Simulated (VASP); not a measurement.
# Ti (Fm-3m) in VASP: further runs, part 2 of 3

VASP 6.6.1. The steps go on from the part before.

## (3) Single point, PBE, collinear spin (18.42 Å³/atom)

File INCAR:

```
PREC = Accurate
ENCUT = 520
EDIFF = 1E-7
ISMEAR = 0
SIGMA = 0.15
LREAL = F
LASPH = T
NELM = 150
ALGO = Fast
ISIF = 2
LWAVE = F
LCHARG = T
ISPIN = 2
MAGMOM = 1
LORBIT = 11
NUPDOWN = 1.0
LMAXMIX = 4
GGA = PE
LELF = T
LVHAR = T
NBANDS = 16
```

File KPOINTS:

```
Automatic mesh
0
Gamma
  20 20 20
```

File POSCAR:

```
Ti
1.0
    0.0000000000      2.0962897449      2.0962897449
    2.0962897449      0.0000000000      2.0962897449
    2.0962897449      2.0962897449      0.0000000000
Ti
1
Direct
    0.0000000000      0.0000000000      0.0000000000
```

Potentials or basis: VASP PAW PBE potentials, release 64 (Ti_sv).

Launch:

```sh
$ cat potpaw_PBE.64/Ti_sv/POTCAR > POTCAR
$ mpirun -np 1 vasp_std > vasp.out
```

OUTCAR:

```text
PREC = Accurate
   ENCUT = 520
   EDIFF = 1E-7
   ISMEAR = 0
   LREAL = F
   LASPH = T
   NELM = 150
   ISIF = 2
   ISPIN = 2
   LORBIT = 11
   NUPDOWN = 1.0
   GGA = PE

 ion  position               nearest neighbor table
   1  0.000  0.000  0.000-

  LATTYP: Found a face centered cubic cell.
 ALAT       =     4.1925794898

  Lattice vectors:

 A1 = (   0.0000000000,   2.0962897449,   2.0962897449)
 A2 = (   2.0962897449,   0.0000000000,   2.0962897449)
 A3 = (   2.0962897449,   2.0962897449,   0.0000000000)

Analysis of symmetry for initial positions (statically):
=====================================================================
 Subroutine PRICEL returns:
 Original cell was already a primitive cell.

 Routine SETGRP: Setting up the symmetry group for a
 face centered cubic supercell.

 Subroutine GETGRP returns: Found 48 space group operations
 (whereof 48 operations were pure point group operations)
 out of a pool of 48 trial point group operations.

The static configuration has the point symmetry O_h .

Analysis of symmetry for dynamics (positions and initial velocities):
=====================================================================
 Subroutine PRICEL returns:
 Original cell was already a primitive cell.

 Routine SETGRP: Setting up the symmetry group for a
 face centered cubic supercell.

 Subroutine GETGRP returns: Found 48 space group operations
 (whereof 48 operations were pure point group operations)
 out of a pool of 48 trial point group operations.

The dynamic configuration has the point symmetry O_h .

Analysis of structural, dynamic, and magnetic symmetry:
=====================================================================
 Subroutine PRICEL returns:
 Original cell was already a primitive cell.

 Routine SETGRP: Setting up the symmetry group for a
 face centered cubic supercell.

 Subroutine GETGRP returns: Found 48 space group operations
 (whereof 48 operations were pure point group operations)
 out of a pool of 48 trial point group operations.

The overall configuration has the point symmetry O_h .

[... 134 lines left out ...]
   NGX = 11   NGY = 11   NGZ = 11

 number of electron      11.9999997 magnetization       1.0000000

 Free energy of the ion-electron system (eV)
  ---------------------------------------------------
  ext. energy  EPLUGINS =         0.00000000
  ---------------------------------------------------
  free energy    TOTEN  =        -7.67133567 eV

  energy without entropy =       -7.65375535  energy(sigma->0) =       -7.66254551

 E-fermi :   7.4136     XC(G=0): -11.1979

 val. band max:        7.8546506955   @ k =  -0.4000   0.4000   0.1000
 cond. band min:       7.4298216247   @ k =  -0.4000   0.2000   0.0500
 fundamental gap:     -0.4248290709
 Fermi energy:         7.8564298601

 spin component 1

 k-point     1 :       0.0000    0.0000    0.0000
  band No.  band energies     occupation
      1     -49.4208      1.00000
      2     -25.3446      1.00000
      3     -25.3446      1.00000
      4     -25.3446      1.00000
      5       1.3178      1.00000
      6       8.1361      0.00418
[... 435 lines left out ...]
      5       4.3505      1.00000
      6       7.2823      1.00000
[... 8 lines left out ...]
     15      28.5508      0.00000
     16      29.0508      0.00000

 [... further k-points ...]

 spin component 2

 k-point     1 :       0.0000    0.0000    0.0000
  band No.  band energies     occupation
      1     -48.8200      1.00000
      2     -24.7453      1.00000
      3     -24.7453      1.00000
      4     -24.7453      1.00000
      5       2.0403      1.00000
      6       8.8793      0.00000
[... 435 lines left out ...]
      5       5.1088      1.00000
      6       7.9977      0.00000
[... 8 lines left out ...]
     15      29.1647      0.00000
     16      29.7350      0.00000

 [... further k-points ...]

------------------------ aborting loop because EDIFF is reached ----------------------------------------

  FORCE on cell =-STRESS in cart. coord.  units (eV):
  Direction    XX          YY          ZZ          XY          YZ          ZX
  --------------------------------------------------------------------------------------
  -------------------------------------------------------------------------------------
  Total       -0.4060131     -0.4060131     -0.4060131      0.0000000     -0.0000000      0.0000000
  in kB      -35.3074745    -35.3074745    -35.3074745      0.0000000     -0.0000000      0.0000000
  external PRESSURE =     -35.3074745 kB  Pullay stress =       0.0000000 kB

 VOLUME and BASIS-vectors are now :
 -----------------------------------------------------------------------------
  energy-cutoff  :      520.00
  volume of cell :       18.42
      direct lattice vectors                 reciprocal lattice vectors
     0.000000000  2.096289745  2.096289745    -0.238516646  0.238516646  0.238516646
     2.096289745  0.000000000  2.096289745     0.238516646 -0.238516646  0.238516646
     2.096289745  2.096289745  0.000000000     0.238516646  0.238516646 -0.238516646

 POSITION                                       TOTAL-FORCE (eV/Angst)
 -----------------------------------------------------------------------------------
      0.00000      0.00000      0.00000         0.000000     -0.000000     -0.000000
 -----------------------------------------------------------------------------------
    total drift:                               -0.000000     -0.000000     -0.000000

  FREE ENERGIE OF THE ION-ELECTRON SYSTEM (eV)
  ---------------------------------------------------
  free  energy   TOTEN  =        -7.6713356715 eV

  energy  without entropy=       -7.6537553484  energy(sigma->0) =       -7.66254551

 total charge

# of ion       s       p       d       tot
------------------------------------------
    1        2.238   6.107   1.856  10.201

 magnetization (x)

# of ion       s       p       d       tot
------------------------------------------
    1        0.006   0.061   0.606   0.673
```

OSZICAR:

```text
N       E                     dE             d eps       ncg     rms          rms(c)
DAV:   1     0.911416008792E+02    0.91142E+02   -0.56562E+03 16488   0.846E+02
DAV:   2    -0.428520672452E+01   -0.95427E+02   -0.91358E+02 17936   0.248E+02
DAV:   3    -0.850949886594E+01   -0.42243E+01   -0.41930E+01 19704   0.521E+01
DAV:   4    -0.859276797245E+01   -0.83269E-01   -0.83239E-01 19680   0.689E+00
DAV:   5    -0.859451651418E+01   -0.17485E-02   -0.17485E-02 19536   0.877E-01    0.819E+00
RMM:   6    -0.764529606944E+01    0.94922E+00   -0.89926E-01 20321   0.892E+00    0.233E+00
RMM:   7    -0.765259541916E+01   -0.72993E-02   -0.17084E-01 21804   0.305E+00    0.139E+00
RMM:   8    -0.766384274571E+01   -0.11247E-01   -0.41081E-02 23123   0.142E+00    0.926E-01
RMM:   9    -0.767011936597E+01   -0.62766E-02   -0.41105E-02 23737   0.171E+00    0.346E-01
RMM:  10    -0.767114222717E+01   -0.10229E-02   -0.52181E-03 24139   0.560E-01    0.117E-01
RMM:  11    -0.767126091817E+01   -0.11869E-03   -0.12787E-03 24553   0.278E-01    0.786E-02
RMM:  12    -0.767130974893E+01   -0.48831E-04   -0.60064E-04 24047   0.200E-01    0.238E-02
RMM:  13    -0.767132856214E+01   -0.18813E-04   -0.11822E-04 24462   0.717E-02    0.161E-02
RMM:  14    -0.767133311849E+01   -0.45564E-05   -0.34360E-05 24357   0.328E-02    0.757E-03
RMM:  15    -0.767133519246E+01   -0.20740E-05   -0.11127E-05 23630   0.210E-02    0.121E-03
RMM:  16    -0.767133544775E+01   -0.25529E-06   -0.33527E-06 20507   0.757E-03    0.288E-03
RMM:  17    -0.767133563606E+01   -0.18830E-06   -0.94621E-07 17916   0.436E-03    0.223E-03
RMM:  18    -0.767133567152E+01   -0.35459E-07   -0.30162E-07 15853   0.212E-03
   1 F= -.76713357E+01 E0= -.76625455E+01  d E =-.175803E-01  mag=     1.0000
```

Run time: 2.2 min. Hardware: 1 thread of AMD EPYC 9R45 (Zen 5), shared host; peak memory 0.2 GiB.

Results:

```yaml
Free_energy: -7.6713 eV
Pressure: -3.5 GPa
Net_moment: 1.00 μB per cell
Site_moments: Ti +0.67 μB
Valence_electrons_inside_the_program's_atomic_spheres: Ti 10.20
```

Caveat: the cell stands under tension; the total moment is fixed, so each spin has its own Fermi level and the state may be an excited one.

## (4) Single point, PBE, collinear spin (18.42 Å³/atom)

File INCAR:

```
SYSTEM = Ti
ALGO = Fast
EDIFF = 1E-7
ENCUT = 520
GGA = PE
ISIF = 2
ISMEAR = 0
ISPIN = 2
LASPH = .True.
LCHARG = .False.
LMAXMIX = 4
LORBIT = 11
LREAL = .False.
LWAVE = .False.
MAGMOM = 0.75
NBANDS = 16
NELM = 150
NUPDOWN = 0.75
PREC = Accurate
SIGMA = 0.15
```

File KPOINTS:

```
k-points
0
Gamma
  20 20 20
  0 0 0
```

POSCAR is that of step 3.

Launch:

```sh
$ cat potpaw_PBE.64/Ti_sv/POTCAR > POTCAR
$ mpirun -np 1 vasp_std > vasp.out
```

Run time: 2.3 min. Hardware: 1 thread of AMD EPYC 9R45 (Zen 5), shared host; peak memory 0.21 GiB.

It converged, with:

* Free energy: -7.7173 eV
* Pressure: -4.5 GPa
* Net moment: 0.75 μB per cell
* Site moments: Ti +0.50 μB
* Valence electrons inside the program's atomic spheres: Ti 10.20

Caveat: the cell stands under tension; the total moment is fixed, so each spin has its own Fermi level and the state may be an excited one.

## (5) Single point, PBE, collinear spin (18.42 Å³/atom)

File INCAR:

```
SYSTEM = Ti
ALGO = Normal
EDIFF = 1E-6
ENCUT = 520
GGA = PE
ISIF = 2
ISMEAR = 0
ISPIN = 2
LASPH = .True.
LCHARG = .False.
LMAXMIX = 4
LORBIT = 11
LREAL = .False.
LWAVE = .False.
MAGMOM = 0.5
NBANDS = 16
NELM = 150
NUPDOWN = 0.5
PREC = Accurate
SIGMA = 0.15
```

KPOINTS is that of step 4.

POSCAR is that of step 4.

Potentials or basis: VASP PAW PBE potentials, release 64 (Ti_sv).

Launch:

```sh
$ cat potpaw_PBE.64/Ti_sv/POTCAR > POTCAR
$ mpirun -np 1 vasp_std > vasp.out
```

OUTCAR:

```text
SYSTEM = Ti
   EDIFF = 1E-6
   ENCUT = 520
   GGA = PE
   ISIF = 2
   ISMEAR = 0
   ISPIN = 2
   LASPH = .True.
   LORBIT = 11
   LREAL = .False.
   NELM = 150
   NUPDOWN = 0.5
   PREC = Accurate

 ion  position               nearest neighbor table
   1  0.000  0.000  0.000-

  LATTYP: Found a face centered cubic cell.
 ALAT       =     4.1925794898

  Lattice vectors:

 A1 = (   0.0000000000,   2.0962897449,   2.0962897449)
 A2 = (   2.0962897449,   0.0000000000,   2.0962897449)
 A3 = (   2.0962897449,   2.0962897449,   0.0000000000)

Analysis of symmetry for initial positions (statically):
=====================================================================
 Subroutine PRICEL returns:
 Original cell was already a primitive cell.

 Routine SETGRP: Setting up the symmetry group for a
 face centered cubic supercell.

 Subroutine GETGRP returns: Found 48 space group operations
 (whereof 48 operations were pure point group operations)
 out of a pool of 48 trial point group operations.

The static configuration has the point symmetry O_h .

Analysis of symmetry for dynamics (positions and initial velocities):
=====================================================================
 Subroutine PRICEL returns:
 Original cell was already a primitive cell.

 Routine SETGRP: Setting up the symmetry group for a
 face centered cubic supercell.

 Subroutine GETGRP returns: Found 48 space group operations
 (whereof 48 operations were pure point group operations)
 out of a pool of 48 trial point group operations.

The dynamic configuration has the point symmetry O_h .

Analysis of structural, dynamic, and magnetic symmetry:
=====================================================================
 Subroutine PRICEL returns:
 Original cell was already a primitive cell.

 Routine SETGRP: Setting up the symmetry group for a
 face centered cubic supercell.

[... 128 lines left out ...]
   LHFCALC =     F    Hartree Fock is set to
   AEXX    =    0.0000 exact exchange contribution
   IVDW    =     0    specifies the selected vdW correction
   LEPSILON=     F    determine dielectric tensor
   LRPA    =     F    only Hartree local field effects (RPA)
 spin polarized calculation
 Gauss-broadening in eV      SIGMA  =   0.15
  energy-cutoff  :      520.00
  volume of cell :       18.42
 maximum number of plane-waves:       531
 NGX is ok and might be reduce to    24

 number of electron      11.9999997 magnetization       0.5000000

 Free energy of the ion-electron system (eV)
  ---------------------------------------------------
  ext. energy  EPLUGINS =         0.00000000
  ---------------------------------------------------
  free energy    TOTEN  =        -7.74626574 eV

  energy without entropy =       -7.72604456  energy(sigma->0) =       -7.73615515

 E-fermi :   7.5329     XC(G=0): -11.2175

 val. band max:        7.6967352570   @ k =   0.2000   0.0000   0.0000
 cond. band min:       7.5396996682   @ k =   0.3000   0.1500   0.0000
 fundamental gap:     -0.1570355888
 Fermi energy:         7.7098641244

 spin component 1

 k-point     1 :       0.0000    0.0000    0.0000
  band No.  band energies     occupation
      1     -49.3349      1.00000
      2     -25.2557      1.00000
      3     -25.2557      1.00000
      4     -25.2557      1.00000
      5       1.4805      1.00000
      6       8.2682      0.00000
[... 435 lines left out ...]
      5       4.5113      1.00000
      6       7.4274      0.99613
[... 8 lines left out ...]
     15      28.6815      0.00000
     16      29.1977      0.00000

 [... further k-points ...]

 spin component 2

 k-point     1 :       0.0000    0.0000    0.0000
  band No.  band energies     occupation
      1     -49.0396      1.00000
      2     -24.9614      1.00000
      3     -24.9614      1.00000
      4     -24.9614      1.00000
      5       1.8461      1.00000
      6       8.6487      0.00000
[... 435 lines left out ...]
      5       4.8984      1.00000
      6       7.7910      0.00748
[... 8 lines left out ...]
     15      28.9831      0.00000
     16      29.5401      0.00000

 [... further k-points ...]
[... 5 lines left out ...]
  --------------------------------------------------------------------------------------
  -------------------------------------------------------------------------------------
  Total       -0.6034261     -0.6034261     -0.6034261     -0.0000000     -0.0000000      0.0000000
  in kB      -52.4747918    -52.4747918    -52.4747918     -0.0000000     -0.0000000      0.0000000
  external PRESSURE =     -52.4747918 kB  Pullay stress =       0.0000000 kB

 VOLUME and BASIS-vectors are now :
 -----------------------------------------------------------------------------
  energy-cutoff  :      520.00
  volume of cell :       18.42
      direct lattice vectors                 reciprocal lattice vectors
     0.000000000  2.096289745  2.096289745    -0.238516646  0.238516646  0.238516646
     2.096289745  0.000000000  2.096289745     0.238516646 -0.238516646  0.238516646
     2.096289745  2.096289745  0.000000000     0.238516646  0.238516646 -0.238516646

 POSITION                                       TOTAL-FORCE (eV/Angst)
 -----------------------------------------------------------------------------------
      0.00000      0.00000      0.00000        -0.000000      0.000000     -0.000000
 -----------------------------------------------------------------------------------
    total drift:                               -0.000000     -0.000000     -0.000000

  FREE ENERGIE OF THE ION-ELECTRON SYSTEM (eV)
  ---------------------------------------------------
  free  energy   TOTEN  =        -7.7462657439 eV

  energy  without entropy=       -7.7260445622  energy(sigma->0) =       -7.73615515

 total charge

# of ion       s       p       d       tot
------------------------------------------
    1        2.236   6.108   1.848  10.192

 magnetization (x)

# of ion       s       p       d       tot
------------------------------------------
    1        0.003   0.033   0.297   0.333
```

OSZICAR:

```text
N       E                     dE             d eps       ncg     rms          rms(c)
DAV:   1     0.906577599907E+02    0.90658E+02   -0.56574E+03 16488   0.846E+02
DAV:   2    -0.449605952055E+01   -0.95154E+02   -0.91084E+02 17936   0.247E+02
DAV:   3    -0.872236242294E+01   -0.42263E+01   -0.41956E+01 19712   0.522E+01
DAV:   4    -0.880555994486E+01   -0.83198E-01   -0.83167E-01 19648   0.688E+00
DAV:   5    -0.880731028672E+01   -0.17503E-02   -0.17503E-02 19560   0.876E-01    0.798E+00
DAV:   6    -0.774766267588E+01    0.10596E+01   -0.12284E+00 16928   0.165E+01    0.210E+00
DAV:   7    -0.773738906463E+01    0.10274E-01   -0.10812E-01 22056   0.301E+00    0.133E+00
DAV:   8    -0.774149910833E+01   -0.41100E-02   -0.29815E-02 16528   0.179E+00    0.715E-01
DAV:   9    -0.774611379312E+01   -0.46147E-02   -0.63162E-03 18152   0.787E-01    0.132E-01
DAV:  10    -0.774622922364E+01   -0.11543E-03   -0.50694E-04 20608   0.199E-01    0.573E-02
DAV:  11    -0.774626613150E+01   -0.36908E-04   -0.76947E-05 17264   0.733E-02    0.223E-02
DAV:  12    -0.774626643434E+01   -0.30284E-06   -0.19134E-05 18416   0.386E-02    0.600E-03
DAV:  13    -0.774626574385E+01    0.69049E-06   -0.11093E-06 17648   0.922E-03
   1 F= -.77462657E+01 E0= -.77361552E+01  d E =-.202212E-01  mag=     0.5000
```

stdout:

```text
POSCAR found type information on POSCAR Ti
 POSCAR found :  1 types and       1 ions
 scaLAPACK will be used
 LDA part: xc-table for (Slater+PW92), standard interpolation
 POSCAR, INCAR and KPOINTS ok, starting setup
 FFT: planning ... GRIDC
 FFT: planning ... GRID_SOFT
 FFT: planning ... GRID
 WAVECAR not read
 entering main loop
```

Wall time 85 s (1 thread of AMD EPYC 9R45 (Zen 5), shared host); peak memory 0.2 GiB.

What came out:

| Quantity | Value |
| --- | --- |
| Free energy | -7.7463 eV |
| Pressure | -5.2 GPa |
| Net moment | 0.50 μB per cell |
| Site moments | Ti +0.33 μB |
| Valence electrons inside the program's atomic spheres | Ti 10.19 |

Caveat: the cell stands under tension; the total moment is fixed, so each spin has its own Fermi level and the state may be an excited one.

[end of part 2 of 3]
